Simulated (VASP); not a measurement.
# PrBe3Si in VASP: single point with PBE

Aim: the single point of PrBe3Si with PBE.

All numbers are computed with VASP 6.6.1; they aren't measurements. Logs are shortened: lines on timing, memory, paths and dates and some standing lists are left out, and cuts for length are marked.

### 1 The cell of the first run

The typed cell holds 10 atoms: a = 6.075 Å, b = 6.075 Å, c = 6.075 Å, α = 60.00°, β = 60.00°, γ = 60.00°.

The cell was generated, and may not be a known phase.

### 2 Single point, PBE

INCAR reads:

```
  PREC = Accurate
  ENCUT = 600
  EDIFF = 1E-6
  ISMEAR = 0
  SIGMA = 0.2
  LREAL = F
  LASPH = T
  NELM = 200
  ALGO = Normal
  ISIF = 2
  LWAVE = F
  LCHARG = T
  GGA = PE
  LELF = T
  LVHAR = T
  NBANDS = 34
  GGA_COMPAT = F
  LMAXMIX = 6
```

KPOINTS reads:

```
Automatic mesh
0
Gamma
  4 4 4
```

POSCAR reads:

```
PrBe3Si
1.0
    0.0000000000      4.2956490483      4.2956490483
    4.2956490483      0.0000000000      4.2956490483
    4.2956490483      4.2956490483      0.0000000000
Pr Be Si
2 6 2
Direct
    0.7500000000      0.7500000000      0.7500000000
    0.2500000000      0.2500000000      0.2500000000
    0.2499775867      0.7500224133      0.7500224133
    0.7500224133      0.2499775867      0.2499775867
    0.7500224133      0.2499775867      0.7500224133
    0.2499775867      0.7500224133      0.2499775867
    0.7500224133      0.7500224133      0.2499775867
    0.2499775867      0.2499775867      0.7500224133
    0.0000000000      0.0000000000      0.0000000000
    0.5000000000      0.5000000000      0.5000000000
```

Potentials or basis: VASP PAW PBE potentials, release 64 (Pr, Be, Si).

On the command line:

```bash
$ cat potpaw_PBE.64/Pr/POTCAR potpaw_PBE.64/Be/POTCAR potpaw_PBE.64/Si/POTCAR > POTCAR
$ mpirun -np 1 vasp_std > vasp.out
```

OUTCAR:

```text
PREC = Accurate
   ENCUT = 600
   EDIFF = 1E-6
   ISMEAR = 0
   LREAL = F
   LASPH = T
   NELM = 200
   ISIF = 2
   GGA = PE

 ion  position               nearest neighbor table
   1  0.750  0.750  0.750-
   2  0.250  0.250  0.250-
   3  0.250  0.750  0.750-   9 2.15  10 2.15
   4  0.750  0.250  0.250-   9 2.15  10 2.15
   5  0.750  0.250  0.750-   9 2.15  10 2.15
   6  0.250  0.750  0.250-   9 2.15  10 2.15
   7  0.750  0.750  0.250-   9 2.15  10 2.15
   8  0.250  0.250  0.750-   9 2.15  10 2.15
   9  0.000  0.000  0.000-   3 2.15   4 2.15   5 2.15   6 2.15   7 2.15   8 2.15
  10  0.500  0.500  0.500-   3 2.15   4 2.15   5 2.15   6 2.15   7 2.15   8 2.15

  LATTYP: Found a face centered cubic cell.
 ALAT       =     8.5912980966

  Lattice vectors:

 A1 = (   0.0000000000,   4.2956490483,   4.2956490483)
 A2 = (   4.2956490483,   0.0000000000,   4.2956490483)
 A3 = (   4.2956490483,   4.2956490483,   0.0000000000)

Analysis of symmetry for initial positions (statically):
=====================================================================
 Subroutine PRICEL returns:
 Original cell was already a primitive cell.

 Routine SETGRP: Setting up the symmetry group for a
 face centered cubic supercell.

 Subroutine GETGRP returns: Found 48 space group operations
 (whereof 48 operations were pure point group operations)
 out of a pool of 48 trial point group operations.

The static configuration has the point symmetry O_h .

Analysis of symmetry for dynamics (positions and initial velocities):
=====================================================================
 Subroutine PRICEL returns:
 Original cell was already a primitive cell.

 Routine SETGRP: Setting up the symmetry group for a
 face centered cubic supercell.

 Subroutine GETGRP returns: Found 48 space group operations
 (whereof 48 operations were pure point group operations)
 out of a pool of 48 trial point group operations.

The dynamic configuration has the point symmetry O_h .

 Subroutine INISYM returns: Found 48 space group operations
 (whereof 48 operations are pure point group operations),
 and found     1 'primitive' translations

----------------------------------------------------------------------------------------

                                     Primitive cell

  volume of cell :     158.5318

  direct lattice vectors                    reciprocal lattice vectors
     0.000000000  4.295649048  4.295649048    -0.116396846  0.116396846  0.116396846
     4.295649048  0.000000000  4.295649048     0.116396846 -0.116396846  0.116396846
     4.295649048  4.295649048  0.000000000     0.116396846  0.116396846 -0.116396846

  length of vectors
     6.074965143  6.074965143  6.074965143     0.201605251  0.201605251  0.201605251

  position of ions in fractional coordinates (direct lattice)
     0.750000000  0.750000000  0.750000000
     0.250000000  0.250000000  0.250000000
     0.249977587  0.750022413  0.750022413
     0.750022413  0.249977587  0.249977587
     0.750022413  0.249977587  0.750022413
     0.249977587  0.750022413  0.249977587
     0.750022413  0.750022413  0.249977587
     0.249977587  0.249977587  0.750022413
     0.000000000  0.000000000  0.000000000
     0.500000000  0.500000000  0.500000000

  ion indices of the primitive-cell ions
   primitive index   ion index
                 1           1
                 2           2
                 3           3
                 4           4
                 5           5
                 6           6
                 7           7
                 8           8
                 9           9
                10          10

----------------------------------------------------------------------------------------

 KPOINTS: Automatic mesh

Automatic generation of k-mesh.
 Grid dimensions read from file:
 generate k-points for:    4    4    4

 Generating k-lattice:

  Cartesian coordinates                     Fractional coordinates (reciprocal lattice)
    -0.029099211  0.029099211  0.029099211     0.250000000  0.000000000  0.000000000
     0.029099211 -0.029099211  0.029099211     0.000000000  0.250000000  0.000000000
     0.029099211  0.029099211 -0.029099211     0.000000000  0.000000000  0.250000000

  Length of vectors
     0.050401313  0.050401313  0.050401313

  Shift w.r.t. Gamma in fractional coordinates (k-lattice)
     0.000000000  0.000000000  0.000000000

 Subroutine IBZKPT returns following result:
 ===========================================

 Found      8 irreducible k-points:

 Following reciprocal coordinates:
            Coordinates               Weight
  0.000000  0.000000  0.000000      1.000000
  0.250000  0.000000  0.000000      8.000000
  0.500000  0.000000  0.000000      4.000000
  0.250000  0.250000  0.000000      6.000000
  0.500000  0.250000  0.000000     24.000000
 -0.250000  0.250000  0.000000     12.000000
  0.500000  0.500000  0.000000      3.000000
 -0.250000  0.500000  0.250000      6.000000
   k-points           NKPTS =      8   k-points in BZ     NKDIM =      8   number of bands    NBANDS=     34
   number of dos      NEDOS =    301   number of ions     NIONS =     10
   total plane-waves  NPLWV = 125000
   dimension x,y,z NGX =    50 NGY =   50 NGZ =   50
   dimension x,y,z NGXF=   100 NGYF=  100 NGZF=  100
   ions per type =               2   6   2
   NGX,Y,Z   is equivalent  to a cutoff of  13.68, 13.68, 13.68 a.u.
   NGXF,Y,Z  is equivalent  to a cutoff of  27.37, 27.37, 27.37 a.u.
 SYSTEM =  unknown system
   PREC   = accura    normal or accurate (medium, high low for compatibility)
   ISTART =      0    job   : 0-new  1-cont  2-samecut
   ICHARG =      2    charge: 1-file 2-atom 10-const
   ISPIN  =      1    spin polarized calculation?
   LNONCOLLINEAR =      F non collinear calculations
   LSORBIT =      F    spin-orbit coupling
   LASPH  =      T    aspherical Exc in radial PAW
   ENCUT  =  600.0 eV  44.10 Ry    6.64 a.u.  12.13 12.13 12.13*2*pi/ulx,y,z
   NELM   =    200;   NELMIN=  2; NELMDL= -5     # of ELM steps
   EDIFF  = 0.1E-05   stopping-criterion for ELM
   LREAL  =      F    real-space projection
   EDIFFG = 0.1E-04   stopping-criterion for IOM
   NSW    =      0    number of steps for IOM
   IBRION =     -1    ionic relax: 0-MD 1-quasi-New 2-CG
   NFREE  =      0    steps in history (QN), initial steepest desc. (CG)
   ISIF   =      2    stress and relaxation
   ISYM   =      2    0-nonsym 1-usesym 2-fastsym
   POTIM  = 0.5000    time-step for ionic-motion
   TEBEG  =    0.0;   TEEND  =   0.0 temperature during run
   PSTRESS=    0.0 pullay stress
   NELECT =      46.0000    total number of electrons
   NUPDOWN=      -1.0000    fix difference up-down
   EMIN   =  10.00;   EMAX   =-10.00  energy-range for DOS
   EFERMI =   0.00;   METHOD = LEGACY
   ISMEAR =     0;   SIGMA  =   0.20  broadening in eV -4-tet -1-fermi 0-gaus
   EFERMI_NEDOS =   21; number of points for ismear=-14 and -15
   IALGO  =     38    algorithm
   IMIX   =      4    mixing-type and parameters
     AMIX     =   0.40;   BMIX     =  1.00
     AMIX_MAG =   1.60;   BMIX_MAG =  1.00
  volume/ion in A,a.u.               =      15.85       106.98
  Fermi-wavevector in a.u.,A,eV,Ry     =   1.083815  2.048114 15.982163  1.174656
  Thomas-Fermi vector in A             =   2.219891
   LORBIT       =      0    0 simple, 1 ext, 2 COOP (PROOUT), +10 PAW based schemes
   GGA     = PE    functional components
   LHFCALC =     F    Hartree Fock is set to
   AEXX    =    0.0000 exact exchange contribution
   IVDW    =     0    specifies the selected vdW correction
   LEPSILON=     F    determine dielectric tensor
   LRPA    =     F    only Hartree local field effects (RPA)
 non-spin polarized calculation
 Gauss-broadening in eV      SIGMA  =   0.20
  energy-cutoff  :      600.00
  volume of cell :      158.53
 maximum number of plane-waves:      5346
 NGX is ok and might be reduce to    50

 number of electron      46.0000001 magnetization

 Free energy of the ion-electron system (eV)
  ---------------------------------------------------
  ext. energy  EPLUGINS =         0.00000000
  ---------------------------------------------------
  free energy    TOTEN  =       -39.81824051 eV

  energy without entropy =      -39.32446957  energy(sigma->0) =      -39.57135504

 E-fermi :   6.0979     XC(G=0): -10.1376

 val. band max:        6.0973555379   @ k =   0.2500   0.2500   0.0000
 cond. band min:       6.1221246603   @ k =   0.5000   0.2500   0.0000
 fundamental gap:      0.0247691224
 Fermi energy:         6.0978629766

 k-point     1 :       0.0000    0.0000    0.0000
  band No.  band energies     occupation
      1     -29.4468      2.00000
      2     -29.4227      2.00000
      3     -11.5861      2.00000
      4     -11.5861      2.00000
      5     -11.5861      2.00000
      6     -11.4398      2.00000
[... 26 lines left out ...]
     33       6.5289      0.00230
     34       6.5329      0.00210

 k-point     2 :       0.2500    0.0000    0.0000
  band No.  band energies     occupation
      1     -29.4433      2.00000
      2     -29.4262      2.00000
      3     -11.5698      2.00000
      4     -11.5655      2.00000
      5     -11.5655      2.00000
      6     -11.4699      2.00000
[... 26 lines left out ...]
     33       6.5347      0.00201
     34       6.5429      0.00165

 k-point     3 :       0.5000    0.0000    0.0000
  band No.  band energies     occupation
      1     -29.4347      2.00000
      2     -29.4347      2.00000
      3     -11.5266      2.00000
      4     -11.5266      2.00000
      5     -11.5146      2.00000
      6     -11.5146      2.00000
[... 26 lines left out ...]
     33       6.5001      0.00446
     34       6.5001      0.00445

 k-point     4 :       0.2500    0.2500    0.0000
  band No.  band energies     occupation
      1     -29.4428      2.00000
      2     -29.4267      2.00000
      3     -11.6012      2.00000
      4     -11.6012      2.00000
      5     -11.5520      2.00000
      6     -11.4893      2.00000
[... 26 lines left out ...]
     33       6.4996      0.00450
     34       6.5232      0.00263

 k-point     5 :       0.5000    0.2500    0.0000
  band No.  band energies     occupation
      1     -29.4376      2.00000
      2     -29.4319      2.00000
      3     -11.6169      2.00000
      4     -11.5913      2.00000
      5     -11.5864      2.00000
      6     -11.4458      2.00000
[... 26 lines left out ...]
     33       6.5070      0.00382
     34       6.5442      0.00160

 k-point     6 :      -0.2500    0.2500    0.0000
  band No.  band energies     occupation
      1     -29.4388      2.00000
      2     -29.4307      2.00000
      3     -11.6197      2.00000
      4     -11.5397      2.00000
      5     -11.5288      2.00000
      6     -11.5053      2.00000
[... 26 lines left out ...]
     33       6.5324      0.00212
     34       6.5501      0.00138

 k-point     7 :       0.5000    0.5000    0.0000
  band No.  band energies     occupation
      1     -29.4388      2.00000
      2     -29.4307      2.00000
      3     -11.6597      2.00000
      4     -11.6161      2.00000
      5     -11.6161      2.00000
      6     -11.4130      2.00000
[... 26 lines left out ...]
     33       6.4486      0.01314
     34       6.4922      0.00530

 k-point     8 :      -0.2500    0.5000    0.2500
  band No.  band energies     occupation
      1     -29.4347      2.00000
      2     -29.4347      2.00000
      3     -11.6381      2.00000
      4     -11.6381      2.00000
      5     -11.5163      2.00000
      6     -11.5163      2.00000
[... 26 lines left out ...]
     33       6.5933      0.00046
     34       6.5935      0.00046

------------------------ aborting loop because EDIFF is reached ----------------------------------------

  FORCE on cell =-STRESS in cart. coord.  units (eV):
  Direction    XX          YY          ZZ          XY          YZ          ZX
  --------------------------------------------------------------------------------------
  -------------------------------------------------------------------------------------
  Total       -3.5284314     -3.5284314     -3.5284314      0.0000000      0.0000000     -0.0000000
  in kB      -35.6595526    -35.6595526    -35.6595526      0.0000000      0.0000000     -0.0000000
  external PRESSURE =     -35.6595526 kB  Pullay stress =       0.0000000 kB

 VOLUME and BASIS-vectors are now :
 -----------------------------------------------------------------------------
  energy-cutoff  :      600.00
  volume of cell :      158.53
      direct lattice vectors                 reciprocal lattice vectors
     0.000000000  4.295649048  4.295649048    -0.116396846  0.116396846  0.116396846
     4.295649048  0.000000000  4.295649048     0.116396846 -0.116396846  0.116396846
     4.295649048  4.295649048  0.000000000     0.116396846  0.116396846 -0.116396846

 POSITION                                       TOTAL-FORCE (eV/Angst)
 -----------------------------------------------------------------------------------
      6.44347      6.44347      6.44347         0.000000      0.000000     -0.000000
      2.14782      2.14782      2.14782         0.000000     -0.000000      0.000000
      6.44367      4.29565      4.29565        -0.001732      0.000000     -0.000000
      2.14763      4.29565      4.29565         0.001732      0.000000     -0.000000
      4.29565      6.44367      4.29565        -0.000000     -0.001732     -0.000000
      4.29565      2.14763      4.29565        -0.000000      0.001732     -0.000000
      4.29565      4.29565      6.44367        -0.000000      0.000000     -0.001732
      4.29565      4.29565      2.14763        -0.000000      0.000000      0.001732
      0.00000      0.00000      0.00000         0.000000     -0.000000     -0.000000
      4.29565      4.29565      4.29565        -0.000000      0.000000      0.000000
 -----------------------------------------------------------------------------------
    total drift:                               -0.000000      0.000000     -0.000000

  FREE ENERGIE OF THE ION-ELECTRON SYSTEM (eV)
  ---------------------------------------------------
  free  energy   TOTEN  =       -39.8182405139 eV

  energy  without entropy=      -39.3244695750  energy(sigma->0) =      -39.57135504
```

Run time: 3.6 min. Hardware: 1 thread of Intel Xeon (Emerald Rapids), shared host; peak memory 0.37 GiB.

What came out:

```
Free energy            : -39.8182 eV
Pressure               : -3.6 GPa
Band gap on the k mesh : zero (bands 23 and 24 overlap by 0.12 eV)
```

Caveat: the cell stands under tension; spin-orbit coupling is left out, which moves the levels of the heavy elements; semilocal functionals describe open f shells poorly, which spoils levels, moments and volumes. Spin polarisation is off, so any magnetic state and its effect on volume and gap are missing.

The gap in the log of VASP goes by the Fermi energy; the results here count the filled bands.